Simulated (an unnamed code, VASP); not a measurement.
**Zr in VASP and in the unnamed code**

INCAR

```
PREC = Accurate ; ENCUT = 520
EDIFF = 1E-7 ; ISMEAR = -1
SIGMA = 0.1 ; LREAL = F
LASPH = T ; NELM = 60
ALGO = Normal ; ISIF = 2
LWAVE = F ; LCHARG = T
GGA = RE ; LELF = T
LVHAR = T ; NBANDS = 19
```

Contents of KPOINTS:

```
regular mesh
0
Gamma
  13 13 7
```

POSCAR

```
Zr
1.0
   -1.7725063599      2.1571765226      1.5798510574
    2.1571765226     -1.7725063599      1.5798510574
    3.5759000681      3.5759000681     -0.8753269498
Zr
2
Direct
    0.0415204800      0.9584795200      0.0000000000
    0.7084795200      0.2915204800      0.5000000000
```

Input for the unnamed code:

```yaml
crystal:
  lattice:
    - [-1.7725063599, 2.1571765226, 1.5798510574]
    - [2.1571765226, -1.7725063599, 1.5798510574]
    - [3.5759000681, 3.5759000681, -0.8753269498]
  atoms:
    - { symbol: Zr, position: [0.04152048, 0.95847952, 0.0] }
    - { symbol: Zr, position: [0.70847952, 0.29152048, 0.5] }
hamiltonian:
  xc: revpbe
  pseudopotentials:
    kind: paw
    paw:
      Zr: "pseudopotentials/Zr.paw"
basis:
  ecutwfc: 420
  fft_grid_basis: typed
kpoints:
  mp_grid: { grid: [13, 13, 7], shift: [0, 0, 0] }
magnetization:
  spin_polarized: false
scf:
  occupations: { method: fermi_dirac, width: 0.1 }
  lower_state_search: "off"
output:
  stress: true
  write_density: true
  write_potential: true
  elf: true
  volumetric_format: npy
```

Alike in both runs: task single point; functional revPBE; k mesh 13 × 13 × 7; occupations fermi-dirac, width 0.1 eV; no spin polarisation.

|  | VASP | unnamed code |
| --- | --- | --- |
| version | VASP 6.6.1 | unnamed code |
| potentials or method | VASP PAW PBE potentials, release 64 (Zr_sv) | plane waves (420 eV) with PAW, scalar-relativistic |
| plane-wave cutoff (eV) | 520 | 420 |
| valence electrons in the cell | 24 | 24 |

```tsv
	VASP	unnamed code	unnamed code less VASP
pressure (GPa)	3.9	3.9	+0.01
traceless stress, the component that is largest in VASP (GPa)	0.20	0.21	+0.005
```

VASP's potentials were made for PBE, not for revPBE. The functional is the same, so the differences come from potentials, cutoffs and numerics.
